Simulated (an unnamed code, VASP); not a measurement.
# MgO: VASP beside the unnamed code

```
CELL_PARAMETERS angstrom
3.28822 0.00000 0.00000
-1.64411 2.84768 0.00000
0.00000 0.00000 5.03437
ATOMIC_POSITIONS crystal
Mg 0.33333 0.66667 0.99016
Mg 0.66667 0.33333 0.49016
O 0.33333 0.66667 0.38484
O 0.66667 0.33333 0.88484
```

Alike in both runs: task single point; functional HSE06; k mesh 6 × 6 × 4; no spin polarisation.

|  | VASP | unnamed code |
| --- | --- | --- |
| version | VASP 6.6.1 | unnamed code |
| potentials or method | VASP PAW PBE potentials, release 64 (Mg, O) | plane waves, PAW |
| plane-wave cutoff (eV) | 520 | 420 |
| occupations | gaussian, width 0.01 eV | fixed |
| valence electrons in the cell | 16 | 32 |

VASP gave:

- gap on the k mesh at the Fermi level (eV): 5.13
- pressure (GPa): -0.1
- traceless stress, the component that is largest in VASP (GPa): 0.11

Problem. What did the unnamed code give for the same quantities?

Solution. gap on the k mesh at the Fermi level (eV): 5.16; pressure (GPa): 0.0; traceless stress, the component that is largest in VASP (GPa): 0.09.

VASP's potentials hold 16 valence electrons a cell and the unnamed code's 32, so a difference there can come from the potentials and not from the codes. The unnamed code's warnings: stress exchange threshold loose, stress scf threshold loose.

How long it took:

- unnamed code: 58 s of wall time on 1 NVIDIA H100 GPU, with 2 threads of an AMD EPYC 7R13 (Zen 3).

Each time is that of a single run on a shared host, so it is rough. A run may also have computed things that aren't shown. The unnamed code was a development build.
